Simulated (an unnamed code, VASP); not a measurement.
Sc3C in VASP and in the unnamed code

```
CELL_PARAMETERS angstrom
8.43197 0.00000 0.00000
-4.21599 7.30230 0.00000
0.00000 0.00000 3.03579
ATOMIC_POSITIONS crystal
Sc 0.78243 0.56486 0.25000
Sc 0.21757 0.78243 0.75000
Sc 0.43514 0.21757 0.25000
Sc 0.21757 0.43514 0.75000
Sc 0.78243 0.21757 0.25000
Sc 0.56486 0.78243 0.75000
C 0.33333 0.66667 0.25000
C 0.66667 0.33333 0.75000
```

Alike in both runs: functional PBE; k mesh 6 × 6 × 12; occupations gaussian, width 0.1 eV; no spin polarisation.

The unnamed code relaxed the structure, and its values are those at the end. VASP's run is a single point on that final structure, the one shown.

|  | VASP | unnamed code |
| --- | --- | --- |
| version | VASP 6.6.1 | unnamed code |
| potentials or method | VASP PAW PBE potentials, release 64 (Sc_sv, C) | scalar-relativistic, plane waves, PAW |
| plane-wave cutoff (eV) | 520 | 420 |
| valence electrons in the cell | 74 | 74 |

```tsv
	VASP	unnamed code	unnamed code less VASP
gap on the k mesh at the Fermi level (eV)	none	none	-
pressure (GPa)	0.2	0.0	-0.23
rms of the force components (eV/Å)	0.026	0.000	-0.0259
```

A gap of «none» marks a metal or a gap that the smearing closes.

How long it took:

|  | VASP | unnamed code |
| --- | --- | --- |
| wall time | not given | 162 s |
| run on | 1 core | 1 thread |
| processor | Intel Xeon 6975P-C (Granite Rapids) | Arm Neoverse V2 |
| launch command | `mpirun -np 1 vasp_std > vasp.out` | `dft run input.yaml --threads 1 --pin off --max-ram 2560MiB --backend cpu --events-out ev --progress --plain --runs-dir out` |

Each run was timed once on a host shared with other jobs, which can slow it. The unnamed code's time covers its whole relaxation, of 6 steps. The unnamed code was a development build. These times show the scale of the cost.
